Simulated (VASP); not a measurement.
# W16F (a cell with a defect) in VASP: single point with PBE+D3(BJ)

Aim: the single point of W16F (a cell with a defect) with PBE+D3(BJ).

Program: VASP 6.6.1. These are calculated values, not measurements. Logs are shortened: lines on timing, memory, paths and dates and some standing lists are left out, and cuts for length are marked.

**1. The cell of the first run**

The cell holds a defect, 17 atoms: a = 6.320 Å, b = 6.320 Å, c = 6.320 Å, α = 90.00°, β = 90.00°, γ = 90.00°.

**2. Single point, PBE+D3(BJ)**

INCAR reads:

```
SYSTEM = W16F
PREC     = Accurate       ! precision mode
ENCUT    = 520            ! plane-wave cutoff, eV
EDIFF    = 1E-7           ! SCF threshold, eV
ISMEAR   = -1             ! smearing method
SIGMA    = 0.05           ! smearing width, eV
LREAL    = Auto         
LASPH    = .TRUE.         ! aspherical terms in the spheres
NELM     = 80             ! most SCF steps
ALGO     = Normal         ! electronic algorithm
ISIF     = 2              ! what is computed and relaxed
LWAVE    = .FALSE.        ! write WAVECAR
LCHARG   = .FALSE.        ! write CHGCAR
GGA      = PE             ! functional
IVDW     = 12             ! dispersion correction
NBANDS   = 130            ! bands
```

KPOINTS reads:

```
Automatic mesh
0
G
  3 3 3
  0 0 0
```

POSCAR reads:

```
W16F
1.0
    6.3200000000      0.0000000000      0.0000000000
    0.0000000000      6.3200000000      0.0000000000
    0.0000000000      0.0000000000      6.3200000000
W F
16 1
Direct
   -0.0007003165      0.0005435127     -0.0035536392
    0.4989691456      0.0005411392     -0.0035500000
    0.0038669304      0.4945411392      0.0026650316
    0.0317770570      0.0180492089      0.4909496835
    0.2491292722      0.2553787975      0.2410120253
    0.4943849684      0.4945398734      0.0026612342
    0.4664825949      0.0180134494      0.4909550633
    0.7491251582      0.2518849684      0.2471412975
   -0.0010498418      0.4989537975      0.4975026899
    0.2491264241      0.7484838608      0.2466322785
    0.2491265823      0.2523498418      0.7509871835
    0.4993175633      0.4989414557      0.4975007911
    0.7491264241      0.7434126582      0.2376213608
    0.7491226266      0.2546055380      0.7500335443
    0.2491257911      0.7459794304      0.7507988924
    0.7491281646      0.7177840190      0.7887026899
    0.7491405063     -0.1046539557      0.5312810127
```

Potentials or basis: VASP PAW PBE potentials, release 64 (W_sv, F).

Command:

```console
cat potpaw_PBE.64/W_sv/POTCAR potpaw_PBE.64/F/POTCAR > POTCAR
mpirun -np 1 vasp_std > vasp.out
```

OUTCAR:

```text
SYSTEM = W16F
   PREC = Accurate
   ENCUT = 520
   EDIFF = 1E-7
   ISMEAR = -1
   LREAL = Auto
   LASPH = .TRUE.
   NELM = 80
   ISIF = 2
   GGA = PE
   IVDW = 12
 IVDW          = 12

 ion  position               nearest neighbor table
   1  0.999  0.001  0.996-  16 2.72  11 2.73  13 2.73   5 2.73  15 2.74  14 2.74  10 2.74   8 2.74
                             3 3.12   4 3.13   2 3.16   2 3.16   3 3.20   4 3.20
   2  0.499  0.001  0.996-  16 2.72  11 2.73  13 2.73   5 2.73  15 2.74  14 2.74  10 2.74   8 2.74
                             6 3.12   7 3.13   1 3.16   1 3.16   6 3.20   7 3.20
   3  0.004  0.495  0.003-  16 2.53   5 2.64  13 2.70  11 2.70   8 2.71  10 2.71  14 2.73  15 2.73
                             6 3.10   1 3.12   9 3.13   9 3.19   1 3.20   6 3.22
   4  0.032  0.018  0.491-  17 1.96   5 2.58  11 2.60  10 2.68  15 2.75   7 2.75   8 2.78  14 2.85
                            13 2.96   9 3.05   1 3.13   1 3.20  16 3.21   9 3.29
   5  0.249  0.255  0.241-   4 2.58   7 2.58   6 2.64   3 2.64   1 2.73   2 2.73  12 2.74   9 2.74
                            11 3.10  10 3.12   8 3.16   8 3.16  10 3.20  11 3.22
   6  0.494  0.495  0.003-  16 2.53   5 2.64  13 2.70  11 2.70   8 2.71  10 2.71  14 2.73  15 2.73
                             3 3.10   2 3.12  12 3.13  12 3.19   2 3.20   3 3.22
   7  0.466  0.018  0.491-  17 1.96   5 2.58  11 2.60  10 2.68  15 2.75   4 2.75   8 2.78  14 2.85
                            13 2.96  12 3.05   2 3.13   2 3.20  16 3.21  12 3.29
   8  0.749  0.252  0.247-   3 2.71   6 2.71  12 2.73   9 2.73   2 2.74   1 2.74   4 2.78   7 2.78
                            13 3.11  14 3.14   5 3.16   5 3.16  14 3.18  13 3.21
   9  0.999  0.499  0.498-  14 2.72   8 2.73  11 2.74   5 2.74  15 2.74  10 2.74  13 2.75  16 2.79
                             4 3.05   3 3.13  12 3.16  12 3.16   3 3.19   4 3.29
  10  0.249  0.748  0.247-   7 2.68   4 2.68   3 2.71   6 2.71   9 2.74  12 2.74   1 2.74   2 2.74
                             5 3.12  15 3.13  13 3.16  13 3.16  15 3.19   5 3.20
  11  0.249  0.252  0.751-   4 2.60   7 2.60   6 2.70   3 2.70   1 2.73   2 2.73   9 2.74  12 2.74
                             5 3.10  15 3.12  14 3.16  14 3.16  15 3.20   5 3.22
  12  0.499  0.499  0.498-  14 2.72   8 2.73  11 2.74   5 2.74  15 2.74  10 2.74  13 2.75  16 2.79
                             7 3.05   6 3.13   9 3.16   9 3.16   6 3.19   7 3.29
  13  0.749  0.743  0.238-  17 2.09   3 2.70   6 2.70   2 2.73   1 2.73  12 2.75   9 2.75  16 2.84
                             7 2.96   4 2.96   8 3.11  10 3.16  10 3.16   8 3.21  16 3.49
  14  0.749  0.255  0.750-  17 2.66  12 2.72   9 2.72   6 2.73   3 2.73   2 2.74   1 2.74   4 2.85
                             7 2.85  16 2.94   8 3.14  11 3.16  11 3.16   8 3.18  16 3.40
  15  0.249  0.746  0.751-   6 2.73   3 2.73   1 2.74   2 2.74   9 2.74  12 2.74   7 2.75   4 2.75
                            11 3.12  10 3.13  16 3.17  16 3.17  10 3.19  11 3.20
  16  0.749  0.718  0.789-  17 1.98   3 2.53   6 2.53   2 2.72   1 2.72   9 2.79  12 2.79  13 2.84
                            14 2.94  15 3.17  15 3.17   7 3.21   4 3.21  14 3.40  13 3.49
  17  0.749  0.895  0.531-   4 1.96   7 1.96  16 1.98  13 2.09  14 2.66

  LATTYP: Found a simple cubic cell.
 ALAT       =     6.3200000000

  Lattice vectors:

 A1 = (   6.3200000000,   0.0000000000,   0.0000000000)
 A2 = (   0.0000000000,   6.3200000000,   0.0000000000)
 A3 = (   0.0000000000,   0.0000000000,   6.3200000000)

[... 166 lines left out ...]
  volume/ion in A,a.u.               =      14.85       100.21
  Fermi-wavevector in a.u.,A,eV,Ry     =   1.589382  3.003497 34.370175  2.526137
  Thomas-Fermi vector in A             =   2.688240
   LORBIT       =      0    0 simple, 1 ext, 2 COOP (PROOUT), +10 PAW based schemes
   GGA     = PE    functional components
   LHFCALC =     F    Hartree Fock is set to
   AEXX    =    0.0000 exact exchange contribution
   IVDW    =    12    specifies the selected vdW correction
   LEPSILON=     F    determine dielectric tensor
   LRPA    =     F    only Hartree local field effects (RPA)
 non-spin polarized calculation
  energy-cutoff  :      520.00
  volume of cell :      252.44
 maximum number of plane-waves:      6859
   NGX = 23   NGY = 23   NGZ = 23

 number of electron     230.9999987 magnetization

 Free energy of the ion-electron system (eV)
  ---------------------------------------------------
  ext. energy  EPLUGINS =         0.00000000
  ---------------------------------------------------
  free energy    TOTEN  =      -204.95591143 eV

  energy without entropy =     -204.88040775  energy(sigma->0) =     -204.91815959

 E-fermi :  11.8528     XC(G=0): -13.7712

 val. band max:       11.8356594249   @ k =   0.0000   0.0000   0.0000
 cond. band min:      11.8591000194   @ k =   0.3333   0.0000   0.0000
 fundamental gap:      0.0234405945
 Fermi energy:        11.8527891291

 k-point     1 :       0.0000    0.0000    0.0000
  band No.  band energies     occupation
      1     -62.4350      2.00000
      2     -62.3774      2.00000
      3     -62.3266      2.00000
      4     -62.3114      2.00000
      5     -62.2001      2.00000
      6     -62.1654      2.00000
[... 1809 lines left out ...]
    126      13.6619      0.00000
    127      13.7903      0.00000
 [bands above 127 left out]

------------------------ aborting loop because EDIFF is reached ----------------------------------------

 Edisp (eV)  -11.47225

 E8    (eV) :    -5.8400

  FORCE on cell =-STRESS in cart. coord.  units (eV):
  Direction    XX          YY          ZZ          XY          YZ          ZX
  --------------------------------------------------------------------------------------
  -------------------------------------------------------------------------------------
  Total      25.70624    24.62349    19.62017    -0.00069    -4.51345     0.00050
  in kB     163.15405   156.28202   124.52662    -0.00436   -28.64625     0.00315
  external pressure =      147.99 kB  Pullay stress =        0.00 kB

 VOLUME and BASIS-vectors are now :
 -----------------------------------------------------------------------------
  energy-cutoff  :      520.00
  volume of cell :      252.44
      direct lattice vectors                 reciprocal lattice vectors
     6.320000000  0.000000000  0.000000000     0.158227848  0.000000000  0.000000000
     0.000000000  6.320000000  0.000000000     0.000000000  0.158227848  0.000000000
     0.000000000  0.000000000  6.320000000     0.000000000  0.000000000  0.158227848

 POSITION                                       TOTAL-FORCE (eV/Angst)
 -----------------------------------------------------------------------------------
      6.31557      0.00344      6.29754         0.015647      0.045035      0.052206
      3.15349      0.00342      6.29756        -0.017782      0.044921      0.052526
      0.02444      3.12550      0.01684        -0.009337      0.036139      0.021035
      0.20083      0.11407      3.10280         0.073348      0.194490      0.188112
      1.57450      1.61399      1.52320         0.000770      0.008784      0.047439
      3.12451      3.12549      0.01682         0.011159      0.038225      0.020924
[... 9 lines left out ...]
      4.73449      4.53640      4.98460        -0.000457      0.162036      0.128537
      4.73457      5.65859      3.35770        -0.000596     -0.743137     -0.785977
 -----------------------------------------------------------------------------------
    total drift:                               -0.000534     -0.003871      0.001981

  FREE ENERGIE OF THE ION-ELECTRON SYSTEM (eV)
  ---------------------------------------------------
  free  energy   TOTEN  =      -216.4281631357 eV

  energy  without entropy=     -216.3526594539  energy(sigma->0) =     -216.39041129
```

Run time: 32 min. Hardware: 1 thread of Intel Xeon 8259CL, shared host; peak memory 0.47 GiB.

Results:

| Item | Value |
| --- | --- |
| Free energy | -216.4282 eV |
| Pressure | 14.8 GPa |
| Largest force | 1.082 eV/Å |
| Band gap on the k mesh | zero (an odd number of electrons rules out a gap without spin polarisation) |
| Dispersion energy per atom | -0.675 eV |

Forces in eV/Å, atoms in the order of the input:
```
W    0.016  0.045  0.052
W   -0.018  0.045  0.053
W   -0.009  0.036  0.021
W    0.073  0.194  0.188
W    0.001  0.009  0.047
W    0.011  0.038  0.021
W   -0.074  0.196  0.188
W    0.000  0.038  0.058
W    0.013 -0.009  0.050
W    0.001  0.037  0.035
W    0.000  0.076  0.094
W   -0.014 -0.009  0.050
W    0.000 -0.147 -0.222
W    0.001 -0.015  0.011
W    0.000  0.046  0.010
W    0.000  0.162  0.129
F   -0.001 -0.743 -0.786
```

Stress tensor (GPa, compression positive):
```
16.32  0.00  0.00
 0.00 15.63 -2.86
 0.00 -2.86 12.45
```

Caveat: spin-orbit coupling is left out, which moves the levels of the heavy elements.

The gap in the log of VASP goes by the Fermi energy; the results here count the filled bands.